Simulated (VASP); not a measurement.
# Al8Co7 (a cell with a defect) in VASP: single point with r2SCAN

Aim: the single point of Al8Co7 (a cell with a defect) with r2SCAN.

Everything below comes from runs of VASP 6.6.1. Logs are shortened: lines on timing, memory, paths and dates and some standing lists are left out, and cuts for length are marked.

**1. The cell of the first run**

The cell holds a defect, 15 atoms: a = 5.703 Å, b = 5.703 Å, c = 5.703 Å, α = 90.00°, β = 90.00°, γ = 90.00°.

**2. Single point, r2SCAN**

The input, POSCAR:

```
Al8Co7
1.0
    5.7030923100      0.0000000000      0.0000000000
    0.0000000000      5.7030923100      0.0000000000
    0.0000000000      0.0000000000      5.7030923100
Al Co
8 7
Direct
    0.0059365800      0.0059125800      0.0011243100
   -0.0235067500     -0.0235847900      0.5011237500
    0.0058514100      0.4917460000      0.0011239700
   -0.0232586500      0.5208894300      0.5011236500
    0.4916510300      0.0059479900      0.0011244400
    0.5215290500     -0.0239178300      0.5011235400
    0.4916712000      0.4916456200      0.0011241000
    0.5213056400      0.5212478400      0.5011239900
    0.2491830400      0.2485312300      0.5011228100
    0.2488658100      0.7488589700      0.2490331600
    0.2488659300      0.7488594500      0.7532150700
    0.7487069900      0.2487528800      0.2490399600
    0.7487070600      0.2487529200      0.7532079800
    0.7489525900      0.7487001200      0.2360265200
    0.7489526000      0.7487001600      0.7662213700
```

The input, INCAR.step1:

```
PREC     = Accurate       # precision mode
ENCUT    = 580            # plane-wave cutoff, eV
ISMEAR   = 1              # smearing method
SIGMA    = 0.1            # smearing width, eV
LREAL    = False          # projectors in reciprocal space
LASPH    = True           # aspherical terms in the spheres
NELM     = 120            # most SCF steps
NBANDS   = 56             # bands
GGA      = PE             # functional
ALGO     = Normal         # electronic algorithm
EDIFF    = 1E-5           # SCF threshold, eV
LWAVE    = True           # write WAVECAR
LCHARG   = False          # write CHGCAR
GGA_COMPAT= False
```

The input, INCAR.step2:

```
PREC     = Accurate       # precision mode
ENCUT    = 580            # plane-wave cutoff, eV
EDIFF    = 1E-6           # SCF threshold, eV
ISMEAR   = 1              # smearing method
SIGMA    = 0.1            # smearing width, eV
LREAL    = False          # projectors in reciprocal space
LASPH    = True           # aspherical terms in the spheres
NELM     = 120            # most SCF steps
ALGO     = Normal         # electronic algorithm
ISIF     = 2              # what is computed and relaxed
LWAVE    = False          # write WAVECAR
LCHARG   = True           # write CHGCAR
METAGGA  = R2SCAN         # meta-GGA
LMIXTAU  = True         
LELF     = True           # ELF
LVHAR    = True         
NBANDS   = 56             # bands
ISTART   = 1            
GGA_COMPAT= False
```

The input, KPOINTS:

```
Automatic mesh
0
Gamma
  3 3 3
```

Potentials or basis: VASP PAW PBE potentials, release 64 (Al, Co).

On the command line:

```
> cat potpaw_PBE.64/Al/POTCAR potpaw_PBE.64/Co/POTCAR > POTCAR
> cp INCAR.step1 INCAR
> mpirun -np 1 vasp_std > vasp.out
> cp INCAR.step2 INCAR
> mpirun -np 1 vasp_std > vasp.out
```

OUTCAR:

```text
PREC = Accurate
   ENCUT = 580
   EDIFF = 1E-6
   ISMEAR = 1
   LREAL = False
   LASPH = True
   NELM = 120
   ISIF = 2
   METAGGA = R2SCAN
   ISTART = 1

 ion  position               nearest neighbor table
   1  0.006  0.006  0.001-  10 2.46  11 2.46  12 2.46  13 2.46  14 2.47  15 2.47   5 2.77   3 2.77
                             2 2.86   2 2.86   3 2.93   5 2.93
   2  0.976  0.976  0.501-   9 2.20  14 2.38  15 2.38  10 2.48  11 2.48  12 2.48  13 2.48   6 2.59
                             4 2.60   1 2.86   1 2.86   4 3.11   6 3.11
   3  0.006  0.492  0.001-  10 2.46  11 2.46  13 2.46  12 2.46  14 2.47  15 2.47   7 2.77   1 2.77
                             4 2.86   4 2.86   1 2.93   7 2.93
   4  0.977  0.521  0.501-   9 2.20  14 2.38  15 2.38  10 2.48  11 2.48  12 2.48  13 2.48   8 2.60
                             2 2.60   3 2.86   3 2.86   2 3.11   8 3.11
   5  0.492  0.006  0.001-  12 2.46  13 2.46  10 2.46  11 2.46  14 2.47  15 2.47   7 2.77   1 2.77
                             6 2.86   6 2.86   1 2.93   7 2.93
   6  0.522  0.976  0.501-   9 2.20  14 2.38  15 2.38  12 2.48  13 2.48  10 2.48  11 2.48   8 2.59
                             2 2.59   5 2.86   5 2.86   2 3.11   8 3.11
   7  0.492  0.492  0.001-  12 2.46  13 2.46  10 2.46  11 2.46  14 2.47  15 2.47   5 2.77   3 2.77
                             8 2.86   8 2.86   3 2.93   5 2.93
   8  0.521  0.521  0.501-   9 2.20  15 2.38  14 2.38  13 2.48  12 2.48  10 2.48  11 2.48   6 2.59
                             4 2.60   7 2.86   7 2.86   4 3.11   6 3.11
   9  0.249  0.249  0.501-   6 2.20   4 2.20   2 2.20   8 2.20
  10  0.249  0.749  0.249-   5 2.46   1 2.46   7 2.46   3 2.46   2 2.48   6 2.48   4 2.48   8 2.48
                            11 2.83  14 2.85  14 2.85  11 2.88
  11  0.249  0.749  0.753-   5 2.46   1 2.46   7 2.46   3 2.46   2 2.48   6 2.48   4 2.48   8 2.48
                            10 2.83  15 2.85  15 2.85  10 2.88
  12  0.749  0.249  0.249-   5 2.46   7 2.46   1 2.46   3 2.46   6 2.48   8 2.48   2 2.48   4 2.48
                            13 2.83  14 2.85  14 2.85  13 2.88
  13  0.749  0.249  0.753-   5 2.46   7 2.46   1 2.46   3 2.46   6 2.48   8 2.48   2 2.48   4 2.48
                            12 2.83  15 2.85  15 2.85  12 2.88
  14  0.749  0.749  0.236-   6 2.38   8 2.38   2 2.38   4 2.38   3 2.47   1 2.47   7 2.47   5 2.47
                            15 2.68  10 2.85  12 2.85  12 2.85  10 2.85  15 3.02
  15  0.749  0.749  0.766-   6 2.38   8 2.38   2 2.38   4 2.38   3 2.47   1 2.47   7 2.47   5 2.47
                            14 2.68  11 2.85  13 2.85  13 2.85  11 2.85  14 3.02

  LATTYP: Found a simple cubic cell.
 ALAT       =     5.7030923100

  Lattice vectors:

 A1 = (   5.7030923100,   0.0000000000,   0.0000000000)
 A2 = (   0.0000000000,   5.7030923100,   0.0000000000)
 A3 = (   0.0000000000,   0.0000000000,   5.7030923100)

Analysis of symmetry for initial positions (statically):
=====================================================================
 Subroutine PRICEL returns:
 Original cell was already a primitive cell.

 Routine SETGRP: Setting up the symmetry group for a
 simple cubic supercell.

 Subroutine GETGRP returns: Found  2 space group operations
 (whereof  1 operations were pure point group operations)
 out of a pool of 48 trial point group operations.

The static configuration has the point symmetry C_1 .
 The point group associated with its full space group is C_1h.

Analysis of symmetry for dynamics (positions and initial velocities):
=====================================================================
 Subroutine PRICEL returns:
 Original cell was already a primitive cell.

 Routine SETGRP: Setting up the symmetry group for a
 simple cubic supercell.

 Subroutine GETGRP returns: Found  2 space group operations
 (whereof  1 operations were pure point group operations)
 out of a pool of 48 trial point group operations.

The dynamic configuration has the point symmetry C_1 .
 The point group associated with its full space group is C_1h.

 Subroutine INISYM returns: Found  2 space group operations
 (whereof  1 operations are pure point group operations),
 and found     1 'primitive' translations

----------------------------------------------------------------------------------------

                                     Primitive cell

  volume of cell :     185.4946

  direct lattice vectors                    reciprocal lattice vectors
     5.703092310  0.000000000  0.000000000     0.175343471  0.000000000  0.000000000
     0.000000000  5.703092310  0.000000000     0.000000000  0.175343471  0.000000000
     0.000000000  0.000000000  5.703092310     0.000000000  0.000000000  0.175343471

  length of vectors
     5.703092310  5.703092310  5.703092310     0.175343471  0.175343471  0.175343471

  position of ions in fractional coordinates (direct lattice)
     0.005936580  0.005912580  0.001124310
     0.976493250  0.976415210  0.501123750
     0.005851410  0.491746000  0.001123970
[... 48 lines left out ...]

  Shift w.r.t. Gamma in fractional coordinates (k-lattice)
     0.000000000  0.000000000  0.000000000

 Subroutine IBZKPT returns following result:
 ===========================================

 Found     10 irreducible k-points:

 Following reciprocal coordinates:
            Coordinates               Weight
  0.000000  0.000000  0.000000      1.000000
  0.333333  0.000000  0.000000      2.000000
  0.000000  0.333333  0.000000      2.000000
  0.000000  0.000000  0.333333      2.000000
  0.333333  0.333333  0.000000      2.000000
  0.000000  0.333333  0.333333      4.000000
  0.333333  0.000000  0.333333      4.000000
 -0.333333  0.333333  0.000000      2.000000
  0.333333  0.333333  0.333333      4.000000
 -0.333333  0.333333  0.333333      4.000000
   k-points           NKPTS =     10   k-points in BZ     NKDIM =     10   number of bands    NBANDS=     56
   number of dos      NEDOS =    301   number of ions     NIONS =     15
   total plane-waves  NPLWV = 110592
   dimension x,y,z NGX =    48 NGY =   48 NGZ =   48
   dimension x,y,z NGXF=    96 NGYF=   96 NGZF=   96
   ions per type =               8   7
   NGX,Y,Z   is equivalent  to a cutoff of  13.99, 13.99, 13.99 a.u.
   NGXF,Y,Z  is equivalent  to a cutoff of  27.98, 27.98, 27.98 a.u.
 SYSTEM =  unknown system
   PREC   = accura    normal or accurate (medium, high low for compatibility)
   ISTART =      1    job   : 0-new  1-cont  2-samecut
   ICHARG =      0    charge: 1-file 2-atom 10-const
   ISPIN  =      1    spin polarized calculation?
   LNONCOLLINEAR =      F non collinear calculations
   LSORBIT =      F    spin-orbit coupling
   LASPH  =      T    aspherical Exc in radial PAW
   ENCUT  =  580.0 eV  42.63 Ry    6.53 a.u.  11.20 11.20 11.20*2*pi/ulx,y,z
   NELM   =    120;   NELMIN=  2; NELMDL=  0     # of ELM steps
   EDIFF  = 0.1E-05   stopping-criterion for ELM
   LREAL  =      F    real-space projection
   EDIFFG = 0.1E-04   stopping-criterion for IOM
   NSW    =      0    number of steps for IOM
   IBRION =     -1    ionic relax: 0-MD 1-quasi-New 2-CG
   NFREE  =      0    steps in history (QN), initial steepest desc. (CG)
   ISIF   =      2    stress and relaxation
   ISYM   =      2    0-nonsym 1-usesym 2-fastsym
   POTIM  = 0.5000    time-step for ionic-motion
   TEBEG  =    0.0;   TEEND  =   0.0 temperature during run
   PSTRESS=    0.0 pullay stress
   NELECT =      87.0000    total number of electrons
   NUPDOWN=      -1.0000    fix difference up-down
   EMIN   =  10.00;   EMAX   =-10.00  energy-range for DOS
   EFERMI =   0.00;   METHOD = LEGACY
   ISMEAR =     1;   SIGMA  =   0.10  broadening in eV -4-tet -1-fermi 0-gaus
   EFERMI_NEDOS =   21; number of points for ismear=-14 and -15
   IALGO  =     38    algorithm
   IMIX   =      4    mixing-type and parameters
     AMIX     =   0.40;   BMIX     =  1.00
     AMIX_MAG =   1.60;   BMIX_MAG =  1.00
  volume/ion in A,a.u.               =      12.37        83.45
  Fermi-wavevector in a.u.,A,eV,Ry     =   1.271952  2.403641 22.012360  1.617863
  Thomas-Fermi vector in A             =   2.404857
   LORBIT       =      0    0 simple, 1 ext, 2 COOP (PROOUT), +10 PAW based schemes
   METAGGA = R2SCAN    functional components
   LHFCALC =     F    Hartree Fock is set to
   AEXX    =    0.0000 exact exchange contribution
   IVDW    =     0    specifies the selected vdW correction
   LEPSILON=     F    determine dielectric tensor
   LRPA    =     F    only Hartree local field effects (RPA)
 non-spin polarized calculation
 Methfessel and Paxton  Order N= 1 SIGMA  =   0.10
  energy-cutoff  :      580.00
  volume of cell :      185.49
 maximum number of plane-waves:      5888
 NGX is ok and might be reduce to    48

 number of electron      86.9999988 magnetization

 Free energy of the ion-electron system (eV)
  ---------------------------------------------------
  ext. energy  EPLUGINS =         0.00000000
  ---------------------------------------------------
  free energy    TOTEN  =      -150.48135184 eV

  energy without entropy =     -150.48203511  energy(sigma->0) =     -150.48157959

 E-fermi :   9.6810     XC(G=0): -12.7554

 val. band max:        9.6764423348   @ k =   0.0000   0.0000   0.0000
 cond. band min:       9.6838652129   @ k =  -0.3333   0.3333   0.0000
 fundamental gap:      0.0074228781
 Fermi energy:         9.6810262679

 k-point     1 :       0.0000    0.0000    0.0000
  band No.  band energies     occupation
      1      -1.7961      2.00000
      2       2.4611      2.00000
      3       2.7465      2.00000
      4       2.7466      2.00000
      5       2.7767      2.00000
      6       3.0693      2.00000
[... 569 lines left out ...]
     54      12.8979      0.00000
     55      13.5288      0.00000
 [bands above 55 left out]

------------------------ aborting loop because EDIFF is reached ----------------------------------------

  FORCE on cell =-STRESS in cart. coord.  units (eV):
  Direction    XX          YY          ZZ          XY          YZ          ZX
  --------------------------------------------------------------------------------------
  -------------------------------------------------------------------------------------
  Total        3.4177762      3.4241250    -10.0574544     -0.0032521      0.0000000      0.0000000
  in kB       29.5204518     29.5752884    -86.8695261     -0.0280894      0.0000000      0.0000000
  external PRESSURE =      -9.2579286 kB  Pullay stress =       0.0000000 kB

 VOLUME and BASIS-vectors are now :
 -----------------------------------------------------------------------------
  energy-cutoff  :      580.00
  volume of cell :      185.49
      direct lattice vectors                 reciprocal lattice vectors
     5.703092310  0.000000000  0.000000000     0.175343471  0.000000000  0.000000000
     0.000000000  5.703092310  0.000000000     0.000000000  0.175343471  0.000000000
     0.000000000  0.000000000  5.703092310     0.000000000  0.000000000  0.175343471

 POSITION                                       TOTAL-FORCE (eV/Angst)
 -----------------------------------------------------------------------------------
      0.03386      0.03372      0.00641        -0.132006     -0.130232      0.000000
      5.56903      5.56859      2.85796         0.028018      0.021988      0.000000
      0.03337      2.80447      0.00641        -0.127274      0.127209      0.000000
      5.57045      2.97068      2.85795         0.014391     -0.015059      0.000000
      2.80393      0.03392      0.00641         0.134833     -0.134987      0.000000
      2.97433      5.56669      2.85795        -0.038583      0.039296      0.000000
      2.80405      2.80390      0.00641         0.131708      0.133591      0.000000
      2.97305      2.97272      2.85796        -0.027072     -0.034276      0.000000
      1.42111      1.41740      2.85795         0.005050     -0.001751      0.000000
      1.41930      4.27081      1.42026         0.000343     -0.003027      0.008529
      1.41931      4.27081      4.29566         0.000343     -0.003027     -0.008529
      4.26995      1.41866      1.42030         0.005094      0.000152      0.008383
      4.26995      1.41866      4.29561         0.005094      0.000152     -0.008383
      4.27135      4.26991      1.34608         0.000030     -0.000014      0.079741
      4.27135      4.26991      4.36983         0.000030     -0.000014     -0.079741
 -----------------------------------------------------------------------------------
    total drift:                               -0.002030     -0.002084     -0.000219

  FREE ENERGIE OF THE ION-ELECTRON SYSTEM (eV)
  ---------------------------------------------------
  free  energy   TOTEN  =      -150.4813518384 eV

  energy  without entropy=     -150.4820351079  energy(sigma->0) =     -150.48157959
```

It took 23 min on 1 thread of Oxide Virtual Turin-like, shared host; peak memory 0.37 GiB.

What came out:

```yaml
Free_energy: -150.4814 eV
Pressure: -0.9 GPa
Largest_force: 0.191 eV/Å
Band_gap_on_the_k_mesh: zero (an odd number of electrons rules out a gap without spin polarisation)
```

Forces in eV/Å, atoms in the order of the input:
```
Al  -0.132 -0.130  0.000
Al   0.028  0.022  0.000
Al  -0.127  0.127  0.000
Al   0.014 -0.015  0.000
Al   0.135 -0.135  0.000
Al  -0.039  0.039  0.000
Al   0.132  0.134  0.000
Al  -0.027 -0.034  0.000
Co   0.005 -0.002  0.000
Co   0.000 -0.003  0.009
Co   0.000 -0.003 -0.009
Co   0.005  0.000  0.008
Co   0.005  0.000 -0.008
Co   0.000  0.000  0.080
Co   0.000  0.000 -0.080
```

Stress tensor (GPa, compression positive):
```
 2.95  0.00  0.00
 0.00  2.96  0.00
 0.00  0.00 -8.69
```

Caveat: the k points lie up to 0.37 Å⁻¹ apart, too coarse for converged energies and pressures of a metal; the PAW data sets were made with another functional, which shifts forces and pressure a little; the run has no spin polarisation.
